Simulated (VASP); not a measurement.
# BaS (P6_3/mmc) in VASP: further runs

BaS is run at these levels: PBE; tasks: single point.

All numbers are computed with VASP 6.6.1; they aren't measurements. Logs are shortened: lines on timing, memory, paths and dates and some standing lists are left out, and cuts for length are marked.

### 1 The cell of the first run

Symmetry: P6_3/mmc, No. 194, hexagonal system. Conventional cell: a = 4.317 Å, b = 4.317 Å, c = 7.653 Å, α = 90.00°, β = 90.00°, γ = 120.00°. Within 4.1 Å of Ba (site symmetry -6m2) lie 6 S at 3.14 Å. Within 4.1 Å of S (site symmetry -3m) lie 6 Ba at 3.14 Å and 2 S at 3.83 Å.

### 2 Single point, PBE (30.89 Å³/atom)

INCAR

```
PREC = Accurate
ENCUT = 520
EDIFF = 1E-6
ISMEAR = 0
SIGMA = 0.05
LREAL = False
LASPH = True
NELM = 60
ALGO = Normal
ISIF = 2
LWAVE = False
LCHARG = False
GGA = PE
NBANDS = 24
```

KPOINTS

```
regular mesh
0
Gamma
  8 8 6
```

POSCAR

```
BaS
1.0
    4.3173781409      0.0000000000      0.0000000000
   -2.1586890704      3.7389591477      0.0000000000
    0.0000000000      0.0000000000      7.6534804452
Ba S
2 2
Direct
    0.3333333333      0.6666666667      0.2500000000
    0.6666666667      0.3333333333      0.7500000000
    0.0000000000      0.0000000000      0.0000000000
    0.0000000000      0.0000000000      0.5000000000
```

Potentials or basis: VASP PAW PBE potentials, release 64 (Ba_sv, S).

Command:

```console
cat potpaw_PBE.64/Ba_sv/POTCAR potpaw_PBE.64/S/POTCAR > POTCAR
mpirun -np 1 vasp_std > vasp.out
```

OUTCAR:

```text
PREC = Accurate
   ENCUT = 520
   EDIFF = 1E-6
   ISMEAR = 0
   LREAL = False
   LASPH = True
   NELM = 60
   ISIF = 2
   GGA = PE

 ion  position               nearest neighbor table
   1  0.333  0.667  0.250-   3 3.14   4 3.14   3 3.14   4 3.14   3 3.14   4 3.14   2 4.57   2 4.57
                             2 4.57   2 4.57   2 4.57   2 4.57
   2  0.667  0.333  0.750-   3 3.14   4 3.14   3 3.14   4 3.14   3 3.14   4 3.14   1 4.57   1 4.57
                             1 4.57   1 4.57   1 4.57   1 4.57
   3  0.000  0.000  0.000-   1 3.14   2 3.14   1 3.14   2 3.14   2 3.14   1 3.14
   4  0.000  0.000  0.500-   1 3.14   2 3.14   1 3.14   2 3.14   2 3.14   1 3.14

  LATTYP: Found a hexagonal cell.
 ALAT       =     4.3173781409
 C/A-ratio  =     1.7727148736

  Lattice vectors:

 A1 = (   4.3173781409,   0.0000000000,   0.0000000000)
 A2 = (  -2.1586890704,   3.7389591477,   0.0000000000)
 A3 = (   0.0000000000,   0.0000000000,   7.6534804452)

Analysis of symmetry for initial positions (statically):
=====================================================================
 Subroutine PRICEL returns:
 Original cell was already a primitive cell.

 Routine SETGRP: Setting up the symmetry group for a
 hexagonal supercell.

 Subroutine GETGRP returns: Found 24 space group operations
 (whereof 12 operations were pure point group operations)
 out of a pool of 24 trial point group operations.

The static configuration has the point symmetry D_3d.
 The point group associated with its full space group is D_6h.

Analysis of symmetry for dynamics (positions and initial velocities):
=====================================================================
 Subroutine PRICEL returns:
 Original cell was already a primitive cell.

 Routine SETGRP: Setting up the symmetry group for a
 hexagonal supercell.

 Subroutine GETGRP returns: Found 24 space group operations
 (whereof 12 operations were pure point group operations)
 out of a pool of 24 trial point group operations.

The dynamic configuration has the point symmetry D_3d.
 The point group associated with its full space group is D_6h.

 Subroutine INISYM returns: Found 24 space group operations
 (whereof 12 operations are pure point group operations),
 and found     1 'primitive' translations

----------------------------------------------------------------------------------------

                                     Primitive cell

  volume of cell :     123.5463

  direct lattice vectors                    reciprocal lattice vectors
     4.317378141  0.000000000  0.000000000     0.231622056  0.133727056  0.000000000
    -2.158689070  3.738959148  0.000000000     0.000000000  0.267454112  0.000000000
     0.000000000  0.000000000  7.653480445     0.000000000  0.000000000  0.130659509

  length of vectors
     4.317378141  4.317378141  7.653480445     0.267454112  0.267454112  0.130659509

  position of ions in fractional coordinates (direct lattice)
     0.333333333  0.666666667  0.250000000
     0.666666667  0.333333333  0.750000000
     0.000000000  0.000000000  0.000000000
     0.000000000  0.000000000  0.500000000

  ion indices of the primitive-cell ions
   primitive index   ion index
                 1           1
                 2           2
                 3           3
                 4           4

----------------------------------------------------------------------------------------

 KPOINTS: regular mesh

Automatic generation of k-mesh.
 Grid dimensions read from file:
 generate k-points for:    8    8    6

 Generating k-lattice:

  Cartesian coordinates                     Fractional coordinates (reciprocal lattice)
     0.028952757  0.016715882  0.000000000     0.125000000  0.000000000  0.000000000
     0.000000000  0.033431764  0.000000000     0.000000000  0.125000000  0.000000000
     0.000000000  0.000000000  0.021776585     0.000000000  0.000000000  0.166666667

  Length of vectors
     0.033431764  0.033431764  0.021776585

  Shift w.r.t. Gamma in fractional coordinates (k-lattice)
     0.000000000  0.000000000  0.000000000

 Subroutine IBZKPT returns following result:
 ===========================================

 Found     40 irreducible k-points:

 Following reciprocal coordinates:
            Coordinates               Weight
  0.000000  0.000000  0.000000      1.000000
  0.125000  0.000000  0.000000      6.000000
  0.250000  0.000000  0.000000      6.000000
  0.375000  0.000000  0.000000      6.000000
  0.500000  0.000000  0.000000      3.000000
  0.125000  0.125000  0.000000      6.000000
[... 16 lines left out ...]
  0.250000  0.000000  0.333333     12.000000
  0.375000  0.000000  0.333333     12.000000
 [... further k-points ...]
   k-points           NKPTS =     40   k-points in BZ     NKDIM =     40   number of bands    NBANDS=     24
   number of dos      NEDOS =    301   number of ions     NIONS =      4
   total plane-waves  NPLWV =  61440
   dimension x,y,z NGX =    32 NGY =   32 NGZ =   60
   dimension x,y,z NGXF=    64 NGYF=   64 NGZF=  120
   ions per type =               2   2
   NGX,Y,Z   is equivalent  to a cutoff of  12.32, 12.32, 13.03 a.u.
   NGXF,Y,Z  is equivalent  to a cutoff of  24.64, 24.64, 26.07 a.u.
 SYSTEM =  unknown system
   PREC   = accura    normal or accurate (medium, high low for compatibility)
   ISTART =      0    job   : 0-new  1-cont  2-samecut
   ICHARG =      2    charge: 1-file 2-atom 10-const
   ISPIN  =      1    spin polarized calculation?
   LNONCOLLINEAR =      F non collinear calculations
   LSORBIT =      F    spin-orbit coupling
   LASPH  =      T    aspherical Exc in radial PAW
   ENCUT  =  520.0 eV  38.22 Ry    6.18 a.u.   8.03  8.03 14.23*2*pi/ulx,y,z
   NELM   =     60;   NELMIN=  2; NELMDL= -5     # of ELM steps
   EDIFF  = 0.1E-05   stopping-criterion for ELM
   LREAL  =      F    real-space projection
   EDIFFG = 0.1E-04   stopping-criterion for IOM
   NSW    =      0    number of steps for IOM
   IBRION =     -1    ionic relax: 0-MD 1-quasi-New 2-CG
   NFREE  =      0    steps in history (QN), initial steepest desc. (CG)
   ISIF   =      2    stress and relaxation
   ISYM   =      2    0-nonsym 1-usesym 2-fastsym
   POTIM  = 0.5000    time-step for ionic-motion
   TEBEG  =    0.0;   TEEND  =   0.0 temperature during run
   PSTRESS=    0.0 pullay stress
   NELECT =      32.0000    total number of electrons
   NUPDOWN=      -1.0000    fix difference up-down
   EMIN   =  10.00;   EMAX   =-10.00  energy-range for DOS
   EFERMI =   0.00;   METHOD = LEGACY
   ISMEAR =     0;   SIGMA  =   0.05  broadening in eV -4-tet -1-fermi 0-gaus
   EFERMI_NEDOS =   21; number of points for ismear=-14 and -15
   IALGO  =     38    algorithm
   IMIX   =      4    mixing-type and parameters
     AMIX     =   0.40;   BMIX     =  1.00
     AMIX_MAG =   1.60;   BMIX_MAG =  1.00
  volume/ion in A,a.u.               =      30.89       208.43
  Fermi-wavevector in a.u.,A,eV,Ry     =   1.043554  1.972031 14.816810  1.089005
  Thomas-Fermi vector in A             =   2.178268
   LORBIT       =      0    0 simple, 1 ext, 2 COOP (PROOUT), +10 PAW based schemes
   GGA     = PE    functional components
   LHFCALC =     F    Hartree Fock is set to
   AEXX    =    0.0000 exact exchange contribution
   IVDW    =     0    specifies the selected vdW correction
   LEPSILON=     F    determine dielectric tensor
   LRPA    =     F    only Hartree local field effects (RPA)
 non-spin polarized calculation
 Gauss-broadening in eV      SIGMA  =   0.05
  energy-cutoff  :      520.00
  volume of cell :      123.55
 maximum number of plane-waves:      3348
   NGX = 17   NGY = 17   NGZ = 29

 number of electron      31.9999999 magnetization

 Free energy of the ion-electron system (eV)
  ---------------------------------------------------
  ext. energy  EPLUGINS =         0.00000000
  ---------------------------------------------------
  free energy    TOTEN  =       -20.05239559 eV

  energy without entropy =      -20.05239559  energy(sigma->0) =      -20.05239559

 E-fermi :   2.5254     XC(G=0):  -8.8349

 val. band max:        2.2670375144   @ k =   0.0000   0.0000   0.0000
 cond. band min:       4.1124694983   @ k =   0.5000   0.0000   0.0000
 fundamental gap:      1.8454319839
 Fermi energy:         2.5254020767

 k-point     1 :       0.0000    0.0000    0.0000
  band No.  band energies     occupation
      1     -24.2140      2.00000
      2     -24.1712      2.00000
      3     -10.5819      2.00000
      4      -9.2706      2.00000
      5      -9.2706      2.00000
      6      -9.2616      2.00000
[... 16 lines left out ...]
     23       6.5082      0.00000
     24       8.5889      0.00000

 k-point     2 :       0.1250    0.0000    0.0000
  band No.  band energies     occupation
      1     -24.2051      2.00000
      2     -24.1655      2.00000
      3     -10.4935      2.00000
      4      -9.6138      2.00000
      5      -9.3581      2.00000
      6      -9.3074      2.00000
[... 16 lines left out ...]
     23       7.4732      0.00000
     24       8.1469      0.00000

 k-point     3 :       0.2500    0.0000    0.0000
  band No.  band energies     occupation
      1     -24.1830      2.00000
      2     -24.1520      2.00000
      3     -10.2425      2.00000
      4     -10.0892      2.00000
      5      -9.5624      2.00000
      6      -9.3770      2.00000
[... 16 lines left out ...]
     23       7.8181      0.00000
     24       8.0412      0.00000

 k-point     4 :       0.3750    0.0000    0.0000
  band No.  band energies     occupation
      1     -24.1593      2.00000
      2     -24.1399      2.00000
      3     -10.4210      2.00000
      4      -9.8809      2.00000
      5      -9.7533      2.00000
      6      -9.4391      2.00000
[... 16 lines left out ...]
     23       8.4223      0.00000
     24       9.1064      0.00000

 k-point     5 :       0.5000    0.0000    0.0000
  band No.  band energies     occupation
      1     -24.1481      2.00000
      2     -24.1363      2.00000
      3     -10.5389      2.00000
      4      -9.8289      2.00000
      5      -9.5302      2.00000
      6      -9.5223      2.00000
[... 16 lines left out ...]
     23       9.0091      0.00000
     24       9.0722      0.00000

 k-point     6 :       0.1250    0.1250    0.0000
  band No.  band energies     occupation
      1     -24.1896      2.00000
      2     -24.1559      2.00000
      3     -10.3235      2.00000
      4      -9.9620      2.00000
      5      -9.5128      2.00000
      6      -9.3341      2.00000
[... 16 lines left out ...]
     23       7.7314      0.00000
     24       7.7399      0.00000
[... 379 lines left out ...]
 k-point    21 :       0.0000    0.0000    0.3333
  band No.  band energies     occupation
      1     -24.2034      2.00000
      2     -24.1820      2.00000
      3     -10.3788      2.00000
      4      -9.8269      2.00000
      5      -9.2643      2.00000
      6      -9.2643      2.00000
[... 16 lines left out ...]
     23       7.0237      0.00000
     24       7.2901      0.00000

 k-point    22 :       0.1250    0.0000    0.3333
  band No.  band energies     occupation
      1     -24.1953      2.00000
      2     -24.1754      2.00000
      3     -10.3222      2.00000
      4      -9.8960      2.00000
      5      -9.3587      2.00000
      6      -9.3177      2.00000
[... 16 lines left out ...]
     23       7.4587      0.00000
     24       7.5424      0.00000

 k-point    23 :       0.2500    0.0000    0.3333
  band No.  band energies     occupation
      1     -24.1753      2.00000
      2     -24.1598      2.00000
      3     -10.1988      2.00000
      4     -10.1112      2.00000
      5      -9.5214      2.00000
      6      -9.3600      2.00000
[... 16 lines left out ...]
     23       7.6497      0.00000
     24       8.4020      0.00000

 k-point    24 :       0.3750    0.0000    0.3333
  band No.  band energies     occupation
      1     -24.1545      2.00000
      2     -24.1448      2.00000
      3     -10.3500      2.00000
      4     -10.1290      2.00000
      5      -9.5363      2.00000
      6      -9.4087      2.00000
[... 16 lines left out ...]
     23       8.1130      0.00000
     24       8.8888      0.00000

 [... further k-points ...]

------------------------ aborting loop because EDIFF is reached ----------------------------------------

  FORCE on cell =-STRESS in cart. coord.  units (eV):
  Direction    XX          YY          ZZ          XY          YZ          ZX
  --------------------------------------------------------------------------------------
  -------------------------------------------------------------------------------------
  Total        2.5478831      2.5478831      2.4826580      0.0000000      0.0000000      0.0000000
  in kB       33.0415405     33.0415405     32.1956863      0.0000000      0.0000000      0.0000000
  external PRESSURE =      32.7595891 kB  Pullay stress =       0.0000000 kB

 VOLUME and BASIS-vectors are now :
 -----------------------------------------------------------------------------
  energy-cutoff  :      520.00
  volume of cell :      123.55
      direct lattice vectors                 reciprocal lattice vectors
     4.317378141  0.000000000  0.000000000     0.231622056  0.133727056  0.000000000
    -2.158689070  3.738959148  0.000000000     0.000000000  0.267454112  0.000000000
     0.000000000  0.000000000  7.653480445     0.000000000  0.000000000  0.130659509

 POSITION                                       TOTAL-FORCE (eV/Angst)
 -----------------------------------------------------------------------------------
     -0.00000      2.49264      1.91337        -0.000000      0.000000     -0.000000
      2.15869      1.24632      5.74011         0.000000      0.000000      0.000000
      0.00000      0.00000      0.00000         0.000000     -0.000000     -0.000000
      0.00000      0.00000      3.82674         0.000000     -0.000000     -0.000000
 -----------------------------------------------------------------------------------
    total drift:                               -0.000000      0.000000     -0.000000

  FREE ENERGIE OF THE ION-ELECTRON SYSTEM (eV)
  ---------------------------------------------------
  free  energy   TOTEN  =       -20.0523955915 eV

  energy  without entropy=      -20.0523955915  energy(sigma->0) =      -20.05239559
```

It took 91 s on 1 thread of Intel Xeon Platinum 8259CL at 2.50GHz (Skylake/Cascade Lake), shared host; peak memory 0.29 GiB.

Results:

```yaml
Free_energy: -20.0524 eV
Pressure: 3.3 GPa
Band_gap_on_the_k_mesh: 1.85 eV (least direct gap 2.15 eV)
```

Stress tensor (GPa, compression positive):
```
3.30 0.00 0.00
0.00 3.30 0.00
0.00 0.00 3.22
```

Caveat: the cell stands under pressure; spin-orbit coupling is left out, which moves the levels of the heavy elements.

### 3 Single point, PBE (31.38 Å³/atom)

This run uses another cell than the first one, of 31.38 Å³/atom.

INCAR

```
PREC     = Accurate       # precision mode
ENCUT    = 520            # plane-wave cutoff, eV
EDIFF    = 1E-6           # SCF threshold, eV
ISMEAR   = 0              # smearing method
SIGMA    = 0.05           # smearing width, eV
LREAL    = F              # projectors in reciprocal space
LASPH    = T              # aspherical terms in the spheres
NELM     = 60             # most SCF steps
ALGO     = Normal         # electronic algorithm
ISIF     = 2              # what is computed and relaxed
LWAVE    = F              # write WAVECAR
LCHARG   = F              # write CHGCAR
GGA      = PE             # functional
NBANDS   = 24             # bands
```

KPOINTS

```
Automatic mesh
0
Gamma
  8 8 6
```

POSCAR

```
BaS
1.0
    4.3477794014      0.0000000000      0.0000000000
   -2.1738897007      3.7652874117      0.0000000000
    0.0000000000      0.0000000000      7.6666136283
Ba S
2 2
Direct
    0.3333333333      0.6666666667      0.2500000000
    0.6666666667      0.3333333333      0.7500000000
    0.0000000000      0.0000000000      0.0000000000
    0.0000000000      0.0000000000      0.5000000000
```

Potentials or basis: VASP PAW PBE potentials, release 64 (Ba_sv, S).

Command:

```console
cat potpaw_PBE.64/Ba_sv/POTCAR potpaw_PBE.64/S/POTCAR > POTCAR
mpirun -np 1 vasp_std > vasp.out
```

Wall time 90 s (1 thread of Intel Xeon Platinum 8259CL at 2.50GHz (Skylake/Cascade Lake), shared host); peak memory 0.29 GiB.

Results (log left out):

* Free energy: -20.0878 eV
* Pressure: 2.5 GPa
* Band gap on the k mesh: 1.85 eV (least direct gap 2.16 eV)

Stress tensor (GPa, compression positive):
```
2.44 0.00 0.00
0.00 2.44 0.00
0.00 0.00 2.57
```

Levels at points of the mesh, in eV from the valence-band top:
```tsv
k point	band 14	band 15	band 16	band 17	band 18	band 19
(0.00, 0.00, 0.00)	-0.83	-0.83	0.00	2.80	2.99	3.59
(0.50, 0.00, 0.00)	-1.45	-0.58	-0.30	1.85	4.11	4.59
(0.00, 0.00, 0.50)	-0.97	-0.97	-0.97	3.98	3.98	4.17
(0.50, 0.00, 0.50)	-1.36	-1.05	-1.05	2.93	2.93	5.53
```

Caveat: spin-orbit coupling is left out, which moves the levels of the heavy elements. A k mesh can miss the band edges.

(Continued in part 2 of 2.)
